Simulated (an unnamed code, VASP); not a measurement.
Two plane-wave programs on Re

INCAR

```
PREC = Accurate
ENCUT = 520
EDIFF = 1E-7
ISMEAR = 0
SIGMA = 0.1
LREAL = F
LASPH = T
NELM = 100
ALGO = Fast
ISIF = 2
LWAVE = F
LCHARG = T
GGA = PS
LELF = T
LVHAR = T
NBANDS = 22
```

The input KPOINTS:

```
regular mesh
0
Gamma
  15 15 4
```

The input POSCAR:

```
Re
1.0
    2.7663873939      0.0000000000      0.0000000000
   -1.3831936969      2.3957617598      0.0000000000
    0.0000000000      0.0000000000      8.9388451600
Re
4
Direct
    0.0000000000      0.0000000000      0.0000000000
    0.3333333300      0.6666666700      0.2500000000
   -0.0170133142      0.0202607792      0.5011477993
    0.6666666700      0.3333333300      0.7500000000
```

Input for the unnamed code:

```yaml
crystal:
  lattice:
    - [2.7663873939, 0.0, 0.0]
    - [-1.3831936969, 2.3957617598, 0.0]
    - [0.0, 0.0, 8.93884516]
  atoms:
    - { symbol: Re, position: [0.0, 0.0, 0.0] }
    - { symbol: Re, position: [0.33333333, 0.66666667, 0.25] }
    - { symbol: Re, position: [-0.0170133142, 0.0202607792, 0.5011477993] }
    - { symbol: Re, position: [0.66666667, 0.33333333, 0.75] }
basis:
  ecutwfc: 420
kpoints:
  mp_grid: { grid: [15, 15, 4] }
hamiltonian:
  xc: pbesol
scf:
  occupations: { method: gaussian, width: 0.1 }
output:
  forces: true
  stress: true
  eigenvalues: true
  populations: true
```

Change from the starting cell: one atom moved.

Alike in both runs: task single point; functional PBEsol; k mesh 15 × 15 × 4; occupations gaussian, width 0.1 eV; no spin polarisation.

|  | VASP | unnamed code |
| --- | --- | --- |
| version | VASP 6.6.1 | unnamed code |
| potentials or method | VASP PAW PBE potentials, release 64 (Re) | scalar-relativistic, plane waves, PAW |
| plane-wave cutoff (eV) | 520 | 420 |
| valence electrons in the cell | 28 | 60 |

```tsv
	VASP	unnamed code	unnamed code less VASP
gap on the k mesh at the Fermi level (eV)	none	none	-
pressure (GPa)	-6.7	-6.5	+0.14
traceless stress, the component that is largest in VASP (GPa)	-0.64	-0.60	+0.040
rms of the force components (eV/Å)	0.155	0.157	+0.0028
```

VASP's potentials were made for PBE, not for PBEsol. Atom by atom the forces differ by 0.003 eV/Å (rms over components). A gap of «none» marks a metal or a gap that the smearing closes. VASP's potentials hold 28 valence electrons a cell and the unnamed code's 60, so a difference there can come from the potentials and not from the codes.

Spin-orbit coupling is off throughout.
